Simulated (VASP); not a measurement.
A run of VASP 6.6.1 is set up as follows.

INCAR

```
PREC = Accurate ; ENCUT = 520
EDIFF = 1E-6 ; ISMEAR = 0
SIGMA = 0.1 ; LREAL = F
LASPH = T ; NELM = 150
ALGO = Normal ; ISIF = 2
LWAVE = F ; LCHARG = F
ISPIN = 2 ; MAGMOM = 0.59
LORBIT = 11 ; LMAXMIX = 4
GGA = PE ; NBANDS = 15
```

File KPOINTS:

```
Automatic mesh
0
Gamma
  22 22 22
```

Contents of POSCAR:

```
Ni
1.0
   -1.4002397442      1.4002397442      1.4002397442
    1.4002397442     -1.4002397442      1.4002397442
    1.4002397442      1.4002397442     -1.4002397442
Ni
1
Direct
    0.0000000000      0.0000000000      0.0000000000
```

Potentials or basis: VASP PAW PBE potentials, release 64 (Ni).

The run is started by

```console
$ cat potpaw_PBE.64/Ni/POTCAR > POTCAR
$ mpirun -np 1 vasp_std > vasp.out
```

(1) Estimate the net moment.

(2) Estimate the pressure.

(3) Estimate the site moments.

Answers

(1) 0.54 μB per cell.

(2) -0.2 GPa.

(3) Ni +0.55 μB.

Time and hardware: the PBE single point behind this took 52 s on one MPI rank of AMD EPYC 9R45 (Zen 5). The host was shared, so the time is rough.
